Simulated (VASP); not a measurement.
Crystal: ScAlSbP3.

```
Sc Al Sb P
1.0
     4.81740    0.00000    0.00000
     0.00000    4.81740    0.00000
     0.00000    0.00000    5.36497
Sc Al Sb P
1 1 1 3
Direct
  0.00000 0.00000 0.00000
  0.50000 0.50000 0.50000
  0.50000 0.50000 0.00000
  0.00000 0.50000 0.50000
  0.50000 0.00000 0.50000
  0.00000 0.00000 0.50000
```

The cell was generated, and may not be a known phase.

| Quantity | Value |
| --- | --- |
| Program | VASP 6.6.1 |
| Task | relaxation of cell and atoms |
| Functional | PBE |
| Potentials or basis | VASP PAW PBE potentials, release 64 (Sc_sv, Al, Sb, P) |
| Cutoff | 600 eV |
| k mesh | 4 × 4 × 4 |
| Occupations | gaussian, width 0.1 eV |
| Spin | no spin polarisation |

At the start: pressure -0.3 GPa; volume 20.75 Å³/atom.

How do energy, volume and symmetry change on relaxing?

Over 5 steps the energy falls by 4.9 meV/atom and the volume is 20.77 Å³/atom (+0.1 %); space group P4/mmm (No. 123, to 0.1 Å) before and after.

The path:
```csv
step,energy change (eV),largest force (eV/Å),pressure (GPa),volume (Å³)
1,0.0000,0.0000,-0.27,124.51
2,-0.0198,0.0000,0.08,123.87
3,-0.0273,0.0000,0.70,122.98
4,-0.0277,0.0000,0.56,123.16
5,-0.0292,0.0000,-0.28,124.59
```

Final structure:
```yaml
crystal:
  lattice:
    - [4.75238, 0.00000, 0.00000]
    - [0.00000, 4.75238, 0.00000]
    - [0.00000, 0.00000, 5.51667]
  atoms:
    - { symbol: Sc, position: [0.00000, 0.00000, 0.00000] }
    - { symbol: Al, position: [0.50000, 0.50000, 0.50000] }
    - { symbol: Sb, position: [0.50000, 0.50000, 0.00000] }
    - { symbol: P, position: [0.00000, 0.50000, 0.50000] }
    - { symbol: P, position: [0.50000, 0.00000, 0.50000] }
    - { symbol: P, position: [0.00000, 0.00000, 0.50000] }
```

Run time: the PBE cell relaxation behind this (6 atoms in its input) took 5.2 min on one MPI rank of Intel Xeon 6975P-C. The command was `mpirun -np 1 vasp_std > vasp.out`. The host was shared, so the time is rough.
